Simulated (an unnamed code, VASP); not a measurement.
## One calculation of HfO2, two programs

The input POSCAR:

```
HfO2
1.0
    0.0000000000      2.5575000000      2.5575000000
    2.5575000000      0.0000000000      2.5575000000
    2.5575000000      2.5575000000      0.0000000000
Hf O
1 2
Direct
    0.0000000000      0.0000000000      0.0000000000
    0.1620234604      0.3379765396      0.1620234604
    0.7500000000      0.7500000000      0.7500000000
```

File INCAR.step1:

```
SYSTEM = HfO2
PREC = Accurate
ENCUT = 520
ISMEAR = 0
SIGMA = 0.05
LREAL = .FALSE.
LASPH = .TRUE.
NELM = 100
NBANDS = 18
GGA = PE
ALGO = Normal
EDIFF = 1E-4
LWAVE = .TRUE.
LCHARG = .FALSE.
```

INCAR.step2

```
SYSTEM = HfO2
PREC = Accurate
ENCUT = 520
EDIFF = 1E-6
ISMEAR = 0
SIGMA = 0.05
LREAL = .FALSE.
LASPH = .TRUE.
NELM = 100
ALGO = Normal
ISIF = 2
LWAVE = .FALSE.
LCHARG = .TRUE.
METAGGA = R2SCAN
LMIXTAU = .TRUE.
LELF = .TRUE.
LVHAR = .TRUE.
NBANDS = 18
ISTART = 1
```

Contents of KPOINTS:

```
regular mesh
0
G
  8 8 8
  0 0 0
```

Input for the unnamed code:

```yaml
crystal:
  lattice:
    - [0.0, 2.5575, 2.5575]
    - [2.5575, 0.0, 2.5575]
    - [2.5575, 2.5575, 0.0]
  atoms:
    - { symbol: Hf, position: [0.0, 0.0, 0.0] }
    - { symbol: O, position: [0.1620234604, 0.3379765396, 0.1620234604] }
    - { symbol: O, position: [0.75, 0.75, 0.75] }
basis:
  ecutwfc: 500
kpoints:
  mp_grid: { grid: [8, 8, 8] }
hamiltonian:
  xc: r2scan
scf:
  occupations: { method: gaussian, width: 0.05 }
output:
  forces: true
  stress: true
  eigenvalues: true
```

Alike in both runs: task single point; functional r2SCAN; k mesh 8 × 8 × 8; occupations gaussian, width 0.05 eV; no spin polarisation.

|  | VASP | unnamed code |
| --- | --- | --- |
| version | VASP 6.6.1 | unnamed code |
| potentials or method | VASP PAW PBE potentials, release 64 (Hf_pv, O) | scalar-relativistic, plane waves, PAW |
| plane-wave cutoff (eV) | 520 | 500 |
| valence electrons in the cell | 22 | 38 |

```tsv
	VASP	unnamed code	unnamed code less VASP
gap on the k mesh at the Fermi level (eV)	3.67	3.67	+0.006
least direct gap on the mesh (eV)	3.67	3.67	+0.006
pressure (GPa)	3.7	7.0	+3.35
traceless stress, the component that is largest in VASP (GPa)	13.88	15.15	+1.264
rms of the force components (eV/Å)	2.372	2.403	+0.0308
```

VASP's potentials were made for PBE, not for r2SCAN. Atom by atom the forces differ by 0.036 eV/Å (rms over components). With one functional, cell and mesh, what is left measures potentials, basis and numerics. VASP's potentials hold 22 valence electrons a cell and the unnamed code's 38, so a difference there can come from the potentials and not from the codes.

Neither program's run includes spin-orbit coupling.

Cost of the runs:

- unnamed code: 29 s of wall time on 1 thread of an Intel Xeon at 2.5 GHz (Skylake/Cascade Lake), started by `dft run input.yaml --threads 1 --pin off --max-ram 2560MiB --backend cpu --events-out ev --progress --plain --runs-dir out`.

Each time is that of a single run on a shared host, so it is rough. A time includes anything else that the run computed. The unnamed code was a development build. These times show the scale of the cost.
